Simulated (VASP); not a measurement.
A run of VASP 6.6.1:

Contents of INCAR:

```
PREC = Accurate
ENCUT = 520
EDIFF = 1E-6
ISMEAR = -1
SIGMA = 0.1
LREAL = False
LASPH = True
NELM = 80
ALGO = Normal
ISIF = 2
LWAVE = False
LCHARG = False
GGA = RP
NBANDS = 14
```

The input KPOINTS:

```
Automatic mesh
0
Gamma
  21 21 12
```

The input POSCAR:

```
Re
1.0
    2.7100105408      0.0000000000      0.0000000000
   -1.3550052704      2.3469379728      0.0000000000
    0.0000000000      0.0000000000      4.3724772116
Re
2
Direct
    0.3333333333      0.6666666667      0.2500000000
    0.6666666667      0.3333333333      0.7500000000
```

Potentials or basis: VASP PAW PBE potentials, release 64 (Re).

Launch:

```console
$ cat potpaw_PBE.64/Re/POTCAR > POTCAR
$ mpirun -np 1 vasp_std > vasp.out
```

Hardware: 1 thread of AMD EPYC 7R13, with other jobs on the host.

Q: How long does it take, and how much memory?

A: It took 3.1 min on 1 thread of AMD EPYC 7R13, on a shared host, peak memory 0.24 GiB. Counts: scf iterations 12, k points 336.
